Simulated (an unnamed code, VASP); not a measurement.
One calculation of C, two programs

POSCAR

```
C
1.0
    0.0000000000     -1.7834000000     -1.7834000000
   -1.7834000000      0.0000000000     -1.7834000000
    1.7834000000      1.7834000000     -3.5668000000
C
4
Direct
    0.7431325243      0.7431325243      0.7500000126
    0.2568674757      0.2568674757      0.2499999874
    0.3681325243      0.3681325243      0.8750000126
    0.8818674757      0.8818674757      0.3749999874
```

Contents of INCAR.step1:

```
SYSTEM = C
PREC = Accurate
ENCUT = 660
ISMEAR = 0
SIGMA = 0.05
LREAL = .FALSE.
LASPH = .TRUE.
NELM = 120
NBANDS = 16
GGA = PE
ALGO = Normal
EDIFF = 1E-5
LWAVE = .TRUE.
LCHARG = .FALSE.
GGA_COMPAT = .FALSE.
```

Contents of INCAR.step2:

```
SYSTEM = C
PREC = Accurate
ENCUT = 660
EDIFF = 1E-6
ISMEAR = 0
SIGMA = 0.05
LREAL = .FALSE.
LASPH = .TRUE.
NELM = 120
ALGO = Normal
ISIF = 2
LWAVE = .FALSE.
LCHARG = .FALSE.
METAGGA = R2SCAN
LMIXTAU = .TRUE.
NBANDS = 16
ISTART = 1
GGA_COMPAT = .FALSE.
```

Contents of KPOINTS:

```
regular mesh
0
G
  12 12 10
  0 0 0
```

Input for the unnamed code:

```yaml
crystal:
  lattice:
    - [0.0, -1.7834, -1.7834]
    - [-1.7834, 0.0, -1.7834]
    - [1.7834, 1.7834, -3.5668]
  atoms:
    - { symbol: C, position: [0.7431325243, 0.7431325243, 0.7500000126] }
    - { symbol: C, position: [0.2568674757, 0.2568674757, 0.2499999874] }
    - { symbol: C, position: [0.3681325243, 0.3681325243, 0.8750000126] }
    - { symbol: C, position: [0.8818674757, 0.8818674757, 0.3749999874] }
basis:
  ecutwfc: 500
kpoints:
  mp_grid: { grid: [12, 12, 10] }
hamiltonian:
  xc: r2scan
scf:
  occupations: { method: gaussian, width: 0.05 }
output:
  forces: true
  stress: true
  eigenvalues: true
  write_density: true
  write_potential: true
  elf: true
  volumetric_format: npy
```

Change from the starting cell: mode 4 (559.6 1/cm) frozen in, largest displacement +0.030 Å.

Alike in both runs: task single point; functional r2SCAN; k mesh 12 × 12 × 10; occupations gaussian, width 0.05 eV; no spin polarisation.

```csv
,VASP,unnamed code
version,VASP 6.6.1,unnamed code
potentials or method,"VASP PAW PBE potentials, release 64 (C)","scalar-relativistic, plane waves, PAW"
plane-wave cutoff (eV),660,500
valence electrons in the cell,16,16
```

|  | VASP | unnamed code | unnamed code less VASP |
| --- | --- | --- | --- |
| gap on the k mesh at the Fermi level (eV) | 4.33 | 4.36 | +0.028 |
| least direct gap on the mesh (eV) | 5.82 | 5.86 | +0.044 |
| pressure (GPa) | -2.3 | -2.5 | -0.14 |
| traceless stress, the component that is largest in VASP (GPa) | -0.22 | -0.22 | -0.001 |
| rms of the force components (eV/Å) | 0.239 | 0.240 | +0.0005 |

VASP's potentials were made for PBE, not for r2SCAN. Atom by atom the forces differ by 0.001 eV/Å (rms over components). With one functional, cell and mesh, what is left measures potentials, basis and numerics.

How long it took:

|  | unnamed code | VASP |
| --- | --- | --- |
| wall time | 9.5 s | not given |
| run on | 2 threads | 1 core |
| processor | Arm Neoverse V1 | virtual AMD Turin |
| launch command | `dft run input.yaml --threads 2 --pin off --max-ram 5120MiB --backend cpu --events-out ev --progress --plain --runs-dir out` | `mpirun -np 1 vasp_std > vasp.out` |

Each time is that of a single run on a host shared with other jobs, which can slow it. A run may also have computed things that aren't shown. The unnamed code was a development build. These times show the scale of the cost.
